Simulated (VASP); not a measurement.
# LiPS3 (C2/m) in VASP: electric field gradients with PBE

Aim: the electric field gradients of LiPS3 with PBE.

Everything below comes from runs of VASP 6.6.1. Logs are shortened: lines on timing, memory, paths and dates and some standing lists are left out, and cuts for length are marked.

## Step 1: The cell of the first run

It takes space group C2/m (No. 12, monoclinic). The conventional cell has a = 11.116 Å, b = 7.007 Å, c = 6.525 Å, α = 90.00°, β = 125.57°, γ = 90.00°. Li (site symmetry 2) has 6 S at 2.56 to 3.27 Å and 1 Li at 3.37 Å within 3.4 Å. P (site symmetry m) has 4 S at 1.96 to 2.14 Å within 2.6 Å. S (site symmetry 2) has 2 P at 2.14 Å within 2.8 Å. S (site symmetry m) has 1 P at 1.98 Å and 2 Li at 2.60 Å within 2.7 Å. Within 2.6 Å of S (site symmetry m) lie 1 P at 1.96 Å and 2 Li at 2.56 Å.

## Step 2: Electric field gradients, PBE

File INCAR:

```
PREC = Accurate
ENCUT = 520
EDIFF = 1E-8
ISMEAR = -1
SIGMA = 0.02
LREAL = False
LASPH = True
NELM = 80
ALGO = Normal
ISIF = 2
LWAVE = False
LCHARG = False
GGA = PE
LEFG = True
NBANDS = 37
```

File KPOINTS:

```
Automatic mesh
0
Gamma
  5 5 5
```

File POSCAR:

```
LiPS3
1.0
    5.5578000000     -3.5035000000      0.0000000000
    5.5578000000      3.5035000000      0.0000000000
   -3.7957900000      0.0000000000      5.3074400000
Li P S
2 2 6
Direct
    0.7593000000      0.2407000000      0.0000000000
    0.2407000000      0.7593000000      0.0000000000
    0.1539000000      0.1539000000      0.5806000000
    0.8461000000      0.8461000000      0.4194000000
    0.2212000000      0.7788000000      0.5000000000
    0.7788000000      0.2212000000      0.5000000000
    0.1978000000      0.1978000000      0.3261000000
    0.8022000000      0.8022000000      0.6739000000
    0.3192000000      0.3192000000      0.9385000000
    0.6808000000      0.6808000000      0.0615000000
```

Potentials or basis: VASP PAW PBE potentials, release 64 (Li_sv, P, S).

On the command line:

```sh
> cat potpaw_PBE.64/Li_sv/POTCAR potpaw_PBE.64/P/POTCAR potpaw_PBE.64/S/POTCAR > POTCAR
> mpirun -np 1 vasp_std > vasp.out
```

OUTCAR:

```text
PREC = Accurate
   ENCUT = 520
   EDIFF = 1E-8
   ISMEAR = -1
   LREAL = False
   LASPH = True
   NELM = 80
   ISIF = 2
   GGA = PE

 ion  position               nearest neighbor table
   1  0.759  0.241  0.000-   9 2.56  10 2.56   7 2.60   8 2.60
   2  0.241  0.759  0.000-   9 2.56  10 2.56   7 2.60   8 2.60
   3  0.154  0.154  0.581-   9 1.96   7 1.98   5 2.14   6 2.14   4 2.94
   4  0.846  0.846  0.419-  10 1.96   8 1.98   5 2.14   6 2.14   3 2.94
   5  0.221  0.779  0.500-   3 2.14   4 2.14
   6  0.779  0.221  0.500-   3 2.14   4 2.14
   7  0.198  0.198  0.326-   3 1.98   2 2.60   1 2.60
   8  0.802  0.802  0.674-   4 1.98   2 2.60   1 2.60
   9  0.319  0.319  0.938-   3 1.96   2 2.56   1 2.56
  10  0.681  0.681  0.062-   4 1.96   2 2.56   1 2.56

  LATTYP: Found a base centered monoclinic cell.
 ALAT       =    11.1156000000
 B/A-ratio  =     0.6303753284
 C/A-ratio  =     0.5870219195
 COS(beta)  =    -0.5817212773

  Lattice vectors:

 A1 = (   5.5578000000,  -3.5035000000,   0.0000000000)
 A2 = (   5.5578000000,   3.5035000000,   0.0000000000)
 A3 = (  -3.7957900000,   0.0000000000,   5.3074400000)

Analysis of symmetry for initial positions (statically):
=====================================================================
 Subroutine PRICEL returns:
 Original cell was already a primitive cell.

 Routine SETGRP: Setting up the symmetry group for a
 base centered monoclinic supercell.

 Subroutine GETGRP returns: Found  4 space group operations
 (whereof  4 operations were pure point group operations)
 out of a pool of  4 trial point group operations.

The static configuration has the point symmetry C_2h.

Analysis of symmetry for dynamics (positions and initial velocities):
=====================================================================
 Subroutine PRICEL returns:
 Original cell was already a primitive cell.

 Routine SETGRP: Setting up the symmetry group for a
 base centered monoclinic supercell.

 Subroutine GETGRP returns: Found  4 space group operations
 (whereof  4 operations were pure point group operations)
 out of a pool of  4 trial point group operations.

The dynamic configuration has the point symmetry C_2h.

 Subroutine INISYM returns: Found  4 space group operations
 (whereof  4 operations are pure point group operations),
 and found     1 'primitive' translations

----------------------------------------------------------------------------------------

                                     Primitive cell

  volume of cell :     206.6903

  direct lattice vectors                    reciprocal lattice vectors
     5.557800000 -3.503500000  0.000000000     0.089963655 -0.142714428  0.064340462
     5.557800000  3.503500000  0.000000000     0.089963655  0.142714428  0.064340462
    -3.795790000  0.000000000  5.307440000     0.000000000  0.000000000  0.188414754

  length of vectors
     6.569905105  6.569905105  6.525100848     0.180556258  0.180556258  0.188414754

  position of ions in fractional coordinates (direct lattice)
     0.759300000  0.240700000  0.000000000
     0.240700000  0.759300000  0.000000000
     0.153900000  0.153900000  0.580600000
     0.846100000  0.846100000  0.419400000
     0.221200000  0.778800000  0.500000000
     0.778800000  0.221200000  0.500000000
     0.197800000  0.197800000  0.326100000
     0.802200000  0.802200000  0.673900000
     0.319200000  0.319200000  0.938500000
     0.680800000  0.680800000  0.061500000

  ion indices of the primitive-cell ions
   primitive index   ion index
                 1           1
                 2           2
                 3           3
                 4           4
                 5           5
                 6           6
                 7           7
                 8           8
                 9           9
                10          10

----------------------------------------------------------------------------------------

 KPOINTS: Automatic mesh

Automatic generation of k-mesh.
 Grid dimensions read from file:
 generate k-points for:    5    5    5

 Generating k-lattice:

  Cartesian coordinates                     Fractional coordinates (reciprocal lattice)
     0.017992731 -0.028542886  0.012868092     0.200000000  0.000000000  0.000000000
     0.017992731  0.028542886  0.012868092     0.000000000  0.200000000  0.000000000
     0.000000000  0.000000000  0.037682951     0.000000000  0.000000000  0.200000000

  Length of vectors
     0.036111252  0.036111252  0.037682951

  Shift w.r.t. Gamma in fractional coordinates (k-lattice)
     0.000000000  0.000000000  0.000000000

 Subroutine IBZKPT returns following result:
 ===========================================

[... 37 lines left out ...]
 SYSTEM =  unknown system
   PREC   = accura    normal or accurate (medium, high low for compatibility)
   ISTART =      0    job   : 0-new  1-cont  2-samecut
   ICHARG =      2    charge: 1-file 2-atom 10-const
   ISPIN  =      1    spin polarized calculation?
   LNONCOLLINEAR =      F non collinear calculations
   LSORBIT =      F    spin-orbit coupling
   LASPH  =      T    aspherical Exc in radial PAW
   ENCUT  =  520.0 eV  38.22 Ry    6.18 a.u.  12.22 12.22 12.13*2*pi/ulx,y,z
   NELM   =     80;   NELMIN=  2; NELMDL= -5     # of ELM steps
   EDIFF  = 0.1E-07   stopping-criterion for ELM
   LREAL  =      F    real-space projection
   EDIFFG = 0.1E-06   stopping-criterion for IOM
   NSW    =      0    number of steps for IOM
   IBRION =     -1    ionic relax: 0-MD 1-quasi-New 2-CG
   NFREE  =      0    steps in history (QN), initial steepest desc. (CG)
   ISIF   =      2    stress and relaxation
   ISYM   =      2    0-nonsym 1-usesym 2-fastsym
   POTIM  = 0.5000    time-step for ionic-motion
   TEBEG  =    0.0;   TEEND  =   0.0 temperature during run
   PSTRESS=    0.0 pullay stress
   NELECT =      52.0000    total number of electrons
   NUPDOWN=      -1.0000    fix difference up-down
   EMIN   =  10.00;   EMAX   =-10.00  energy-range for DOS
   EFERMI =   0.00;   METHOD = LEGACY
   ISMEAR =    -1;   SIGMA  =   0.02  broadening in eV -4-tet -1-fermi 0-gaus
   EFERMI_NEDOS =   21; number of points for ismear=-14 and -15
   IALGO  =     38    algorithm
   IMIX   =      4    mixing-type and parameters
     AMIX     =   0.40;   BMIX     =  1.00
     AMIX_MAG =   1.60;   BMIX_MAG =  1.00
  volume/ion in A,a.u.               =      20.67       139.48
  Fermi-wavevector in a.u.,A,eV,Ry     =   1.033481  1.952996 14.532156  1.068083
  Thomas-Fermi vector in A             =   2.167730
   LORBIT       =      0    0 simple, 1 ext, 2 COOP (PROOUT), +10 PAW based schemes
   GGA     = PE    functional components
   LHFCALC =     F    Hartree Fock is set to
   AEXX    =    0.0000 exact exchange contribution
   IVDW    =     0    specifies the selected vdW correction
   LEPSILON=     F    determine dielectric tensor
   LRPA    =     F    only Hartree local field effects (RPA)
 non-spin polarized calculation
  energy-cutoff  :      520.00
  volume of cell :      206.69
 maximum number of plane-waves:      5579
 NGX is ok and might be reduce to    50

 number of electron      51.9999989 magnetization

 Free energy of the ion-electron system (eV)
  ---------------------------------------------------
  ext. energy  EPLUGINS =         0.00000000
  ---------------------------------------------------
  free energy    TOTEN  =       -45.03853904 eV

  energy without entropy =      -45.03853904  energy(sigma->0) =      -45.03853904

 E-fermi :   3.3550     XC(G=0):  -8.6894

 val. band max:        2.8282739304   @ k =   0.0000   0.0000   0.0000
 cond. band min:       4.7064928499   @ k =   0.0000   0.0000   0.4000
 fundamental gap:      1.8782189195
 Fermi energy:         3.3549997168

 k-point     1 :       0.0000    0.0000    0.0000
  band No.  band energies     occupation
      1     -42.3404      2.00000
      2     -42.3390      2.00000
      3     -13.4121      2.00000
      4     -11.5230      2.00000
      5     -10.0049      2.00000
      6      -9.8636      2.00000
[... 949 lines left out ...]
     36       9.1049      0.00000
     37       9.5312      0.00000

 [... further k-points ...]

------------------------ aborting loop because EDIFF is reached ----------------------------------------

  FORCE on cell =-STRESS in cart. coord.  units (eV):
  Direction    XX          YY          ZZ          XY          YZ          ZX
  --------------------------------------------------------------------------------------
  -------------------------------------------------------------------------------------
  Total        2.8288247      2.0525555      4.1493840      0.0000000      0.0000000     -0.3209175
  in kB       21.9278726     15.9105561     32.1642984      0.0000000      0.0000000     -2.4876187
  external PRESSURE =      23.3342423 kB  Pullay stress =       0.0000000 kB

 VOLUME and BASIS-vectors are now :
 -----------------------------------------------------------------------------
  energy-cutoff  :      520.00
  volume of cell :      206.69
      direct lattice vectors                 reciprocal lattice vectors
     5.557800000 -3.503500000  0.000000000     0.089963655 -0.142714428  0.064340462
     5.557800000  3.503500000  0.000000000     0.089963655  0.142714428  0.064340462
    -3.795790000  0.000000000  5.307440000     0.000000000  0.000000000  0.188414754

 POSITION                                       TOTAL-FORCE (eV/Angst)
 -----------------------------------------------------------------------------------
      5.55780     -1.81692      0.00000        -0.000000      0.009026     -0.000000
      5.55780      1.81692      0.00000        -0.000000     -0.009026      0.000000
     -0.49314      0.00000      3.08150        -0.346069     -0.000000     -0.259420
      7.81295      0.00000      2.22594         0.346069     -0.000000      0.259420
      3.65991      1.95355      2.65372        -0.000000     -0.311146     -0.000000
      3.65991     -1.95355      2.65372        -0.000000      0.311146      0.000000
      0.96086      0.00000      1.73076         0.355268     -0.000000     -0.381339
      6.35895      0.00000      3.57668        -0.355268     -0.000000      0.381339
     -0.01425      0.00000      4.98103         0.225593     -0.000000      0.613453
      7.33406      0.00000      0.32641        -0.225593     -0.000000     -0.613453
 -----------------------------------------------------------------------------------
    total drift:                                0.000000      0.000000     -0.000000

  FREE ENERGIE OF THE ION-ELECTRON SYSTEM (eV)
  ---------------------------------------------------
  free  energy   TOTEN  =       -45.0385390374 eV

  energy  without entropy=      -45.0385390374  energy(sigma->0) =      -45.03853904

 Electric field gradients (V/A^2)
---------------------------------------------------------------------
 ion       V_xx      V_yy      V_zz      V_xy      V_xz      V_yz
---------------------------------------------------------------------
   1       0.037    -0.478     0.441    -0.000    -0.901     0.000
   2       0.037    -0.478     0.441    -0.000    -0.901     0.000
   3       6.524    35.969   -42.493    -0.000    12.097     0.000
   4       6.524    35.969   -42.493    -0.000    12.097    -0.000
   5     127.736    35.127  -162.863    -0.000   104.127     0.000
   6     127.736    35.127  -162.863     0.000   104.127     0.000
   7      44.098   -84.053    39.955     0.000  -138.973    -0.000
   8      44.098   -84.053    39.955     0.000  -138.973     0.000
   9     -84.228   -77.129   161.357    -0.000    69.070     0.000
  10     -84.228   -77.129   161.357    -0.000    69.070     0.000
---------------------------------------------------------------------

 Electric field gradients after diagonalization (V/A^2)
 (convention: |V_zz| > |V_xx| > |V_yy|)
----------------------------------------------------------------------
 ion       V_xx      V_yy      V_zz     asymmetry (V_yy - V_xx)/ V_zz
----------------------------------------------------------------------
   1      -0.684    -0.478     1.163       0.177
   2      -0.684    -0.478     1.163       0.177
   3      35.969     9.347   -45.316       0.587
   4      35.969     9.347   -45.316       0.587
   5     161.194    35.127  -196.321       0.642
   6     161.194    35.127  -196.321       0.642
   7     -96.962   -84.053   181.015       0.071
   8     -96.962   -84.053   181.015       0.071
   9    -102.321   -77.129   179.450       0.140
  10    -102.321   -77.129   179.450       0.140
----------------------------------------------------------------------

           NMR quadrupolar parameters

 Cq : quadrupolar parameter    Cq=e*Q*V_zz/h
 eta: asymmetry parameters     (V_yy - V_xx)/ V_zz
 Q  : nuclear electric quadrupole moment in mb (millibarn)
----------------------------------------------------------------------
 ion       Cq(MHz)       eta       Q (mb)
----------------------------------------------------------------------
   1       0.003       0.177       1.000
   2       0.003       0.177       1.000
   3      -0.110       0.587       1.000
   4      -0.110       0.587       1.000
   5      -0.475       0.642       1.000
   6      -0.475       0.642       1.000
   7       0.438       0.071       1.000
   8       0.438       0.071       1.000
   9       0.434       0.140       1.000
  10       0.434       0.140       1.000
----------------------------------------------------------------------
```

It took 16 min on 1 thread of Intel Xeon 8481C, shared host; peak memory 0.48 GiB.

Results:

| Quantity | Value |
| --- | --- |
| Free energy | -45.0385 eV |
| Largest force | 0.654 eV/Å |
| Band gap on the k mesh | 1.88 eV (least direct gap 2.25 eV) |
| Largest electric field gradient by atom | Li +1.2; P -45.3; S -196.3, +181.0, +179.4 (each value once) V/Å² |

Forces on the atoms (eV/Å):
```
Li   0.000  0.009  0.000
Li   0.000 -0.009  0.000
P   -0.346  0.000 -0.259
P    0.346  0.000  0.259
S    0.000 -0.311  0.000
S    0.000  0.311  0.000
S    0.355  0.000 -0.381
S   -0.355  0.000  0.381
S    0.226  0.000  0.613
S   -0.226  0.000 -0.613
```

Levels at points of the mesh, in eV from the valence-band top:
```tsv
k point	band 22	band 23	band 24	band 25	band 26	band 27	band 28	band 29	band 30	band 31
(0.00, 0.00, 0.00)	-1.36	-0.79	-0.53	-0.43	0.00	2.25	2.77	3.23	4.00	4.24
```

Electric field gradients, principal values (V/Å²):
| atom | least | middle | greatest (by size) |
| --- | --- | --- | --- |
| 1 Li | -0.478 | -0.684 | 1.163 |
| 2 Li | -0.478 | -0.684 | 1.163 |
| 3 P | 9.347 | 35.969 | -45.316 |
| 4 P | 9.347 | 35.969 | -45.316 |
| 5 S | 35.127 | 161.194 | -196.321 |
| 6 S | 35.127 | 161.194 | -196.321 |
| 7 S | -84.053 | -96.962 | 181.015 |
| 8 S | -84.053 | -96.962 | 181.015 |
| 9 S | -77.129 | -102.321 | 179.450 |
| 10 S | -77.129 | -102.321 | 179.450 |

Caveat: the cutoff is under 1.25 times the usual one of these potentials, so pressure, stress and relaxed cells hold a basis-set (Pulay) error; without QUAD_EFG the Cq values of the log hold for a quadrupole moment of 1 mb, not for the nuclei. A k mesh can miss the band edges.
